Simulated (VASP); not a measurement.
A run of VASP 6.6.1 is set up as follows.

Contents of INCAR:

```
PREC = Accurate
ENCUT = 520
EDIFF = 1E-6
ISMEAR = -1
SIGMA = 0.1
LREAL = False
LASPH = True
NELM = 150
ALGO = Normal
ISIF = 2
LWAVE = False
LCHARG = True
ISPIN = 2
MAGMOM = 2.5 2.5 2.5 2.5
LORBIT = 11
LMAXMIX = 4
LDIPOL = True
IDIPOL = 3
DIPOL = 0.5 0.5 0.500
GGA = PE
LELF = True
LVHAR = True
LVACPOTAV = True
NBANDS = 28
```

KPOINTS

```
regular mesh
0
Gamma
  11 11 1
```

Contents of POSCAR:

```
Fe
1.0
    4.0041382849      0.0000000000      0.0000000000
   -2.0020691424      3.4676854750      0.0000000000
    0.0000000000      0.0000000000     13.2543000000
Fe
4
Direct
    0.0000000000      0.0000000000      0.4149582288
    0.3333333333      0.6666666667      0.4852979736
    0.6666666667      0.3333333333      0.5147020123
    0.0000000000      0.0000000000      0.5850417712
```

Potentials or basis: VASP PAW PBE potentials, release 64 (Fe).

Command:

```console
$ cat potpaw_PBE.64/Fe/POTCAR > POTCAR
$ mpirun -np 1 vasp_std > vasp.out
```

(1) Predict the net moment.

(2) Estimate the site moments.

(3) Predict the largest force.

Answers

(1) 10.80 μB per cell.

(2) Fe +2.91, +2.33 (each value once) μB.

(3) 0.038 eV/Å.

Cost: the PBE single point behind this (4 atoms in its input) needed 3.2 min of wall time on one MPI rank of AMD EPYC 9R45 (Zen 5). The host was shared with other jobs, which can slow a run.
